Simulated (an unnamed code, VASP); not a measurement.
# Two plane-wave programs on SrAs12Os4

```
CELL_PARAMETERS angstrom
-4.32458 4.32458 4.32458
4.32458 -4.32458 4.32458
4.32458 4.32458 -4.32458
ATOMIC_POSITIONS crystal
Sr 0.00000 0.00000 0.00000
As 0.35004 0.19977 0.84973
As 0.64996 0.80023 0.15027
As 0.64996 0.49970 0.84973
As 0.35004 0.50030 0.15027
As 0.19977 0.84973 0.35004
As 0.80023 0.15027 0.64996
As 0.49970 0.84973 0.64996
As 0.50030 0.15027 0.35004
As 0.84973 0.35004 0.19977
As 0.15027 0.64996 0.80023
As 0.84973 0.64996 0.49970
As 0.15027 0.35004 0.50030
Os 0.00000 0.00000 0.50000
Os 0.50000 0.00000 0.00000
Os 0.00000 0.50000 0.00000
Os 0.50000 0.50000 0.50000
```

Alike in both runs: functional PBE; k mesh 6 × 6 × 6; occupations gaussian, width 0.1 eV; no spin polarisation.

The unnamed code relaxed the structure, and its values are those at the end. VASP's run is a single point on that final structure, the one shown.

|  | VASP | unnamed code |
| --- | --- | --- |
| version | VASP 6.6.1 | unnamed code |
| potentials or method | VASP PAW PBE potentials, release 64 (Sr_sv, As, Os) | scalar-relativistic, plane waves, PAW |
| plane-wave cutoff (eV) | 520 | 420 |
| valence electrons in the cell | 102 | 254 |

VASP gave:

| Property | Result |
| --- | --- |
| gap on the k mesh at the Fermi level (eV) | none |
| pressure (GPa) | 0.3 |
| rms of the force components (eV/Å) | 0.009 |

Which values does the unnamed code return?

gap on the k mesh at the Fermi level (eV): none; pressure (GPa): 0.0; rms of the force components (eV/Å): 0.002.

A gap of «none» marks a metal or a gap that the smearing closes. VASP's potentials hold 102 valence electrons a cell and the unnamed code's 254, so a difference there can come from the potentials and not from the codes.

Neither program's run includes spin-orbit coupling.

Run times:

- unnamed code: 106 s of wall time on 4 threads of an Arm Neoverse V1, started by `dft run input.yaml --threads 4 --pin off --max-ram 10240MiB --backend cpu --events-out ev --progress --plain --runs-dir out`.

Each run was timed once on a host shared with other jobs, which can slow it. The unnamed code's time covers its whole relaxation, of 5 steps. The unnamed code was a development build. These times show the scale of the cost.
